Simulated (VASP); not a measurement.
Write the native input for VASP 6.6.1 that does the following.

```yaml
Task: single point
Functional: PBE
Potentials_or_basis: VASP PAW PBE potentials, release 64 (B, N)
Cutoff: 600 eV
k_mesh: 1 × 1 × 1
Occupations: fermi-dirac, width 0.01 eV
Spin: no spin polarisation
Dipole_correction: no
Further_INCAR_settings: LREAL = Auto; ALGO = Normal; EDIFF = 1e-06; NBANDS = 96
```

The structure of BN lies in POSCAR:

```
BN
1.0
    7.4650312809      0.0000000000      0.0000000000
   -3.7325156404      6.4649067293      0.0000000000
    0.0000000000      0.0000000000      6.4954828800
B N
18 18
Direct
    0.1111968464      0.2221364869      0.2500000000
    0.2221364869      0.1111968464      0.7500000000
    0.1111968464      0.5554698202      0.2500000000
    0.2221364869      0.4445301798      0.7500000000
    0.1111968464      0.8888031536      0.2500000000
    0.2221364869      0.7778635131      0.7500000000
    0.4445301798      0.2221364869      0.2500000000
    0.5554698202      0.1111968464      0.7500000000
    0.4445301798      0.5554698202      0.2500000000
    0.5554698202      0.4445301798      0.7500000000
    0.4445301798      0.8888031536      0.2500000000
    0.5554698202      0.7778635131      0.7500000000
    0.7778635131      0.2221364869      0.2500000000
    0.8888031536      0.1111968464      0.7500000000
    0.7778635131      0.5554698202      0.2500000000
    0.8888031536      0.4445301798      0.7500000000
    0.7778635131      0.8888031536      0.2500000000
    0.8888031536      0.7778635131      0.7500000000
    0.1114069253      0.2219264080      0.7500000000
    0.2219264080      0.1114069253      0.2500000000
    0.1114069253      0.5552597413      0.7500000000
    0.2219264080      0.4447402587      0.2500000000
    0.1114069253      0.8885930747      0.7500000000
    0.2219264080      0.7780735920      0.2500000000
    0.4447402587      0.2219264080      0.7500000000
    0.5552597413      0.1114069253      0.2500000000
    0.4447402587      0.5552597413      0.7500000000
    0.5552597413      0.4447402587      0.2500000000
    0.4447402587      0.8885930747      0.7500000000
    0.5552597413      0.7780735920      0.2500000000
    0.7780735920      0.2219264080      0.7500000000
    0.8885930747      0.1114069253      0.2500000000
    0.7780735920      0.5552597413      0.7500000000
    0.8885930747      0.4447402587      0.2500000000
    0.7780735920      0.8885930747      0.7500000000
    0.8885930747      0.7780735920      0.2500000000
```

These files were run (other wordings do the same):

INCAR

```
ALGO = Normal
EDIFF = 1E-6
ENCUT = 600
GGA = PE
GGA_COMPAT = F
ISIF = 2
ISMEAR = -1
LASPH = T
LCHARG = F
LREAL = Auto
LWAVE = F
NBANDS = 96
NELM = 120
PREC = Accurate
SIGMA = 0.01
```

KPOINTS

```
k-points
0
Gamma
  1 1 1
```

Potentials or basis: VASP PAW PBE potentials, release 64 (B, N).

The run is started by

```sh
$ cat potpaw_PBE.64/B/POTCAR potpaw_PBE.64/N/POTCAR > POTCAR
$ mpirun -np 1 vasp_gam > vasp.out
```

Results of the run:

| Property | Result |
| --- | --- |
| Pressure | 9.1 GPa |
| Largest force | 0.221 eV/Å |
| Band gap on the k mesh | 4.97 eV |

Caveat: the k points lie up to 0.97 Å⁻¹ apart; this functional lacks dispersion, which binds layers or chains, so the pressure and a relaxed spacing across them are unreliable.

Run time: 78 s on 1 thread of Intel Xeon 8481C (shared host), peak memory 0.42 GiB.
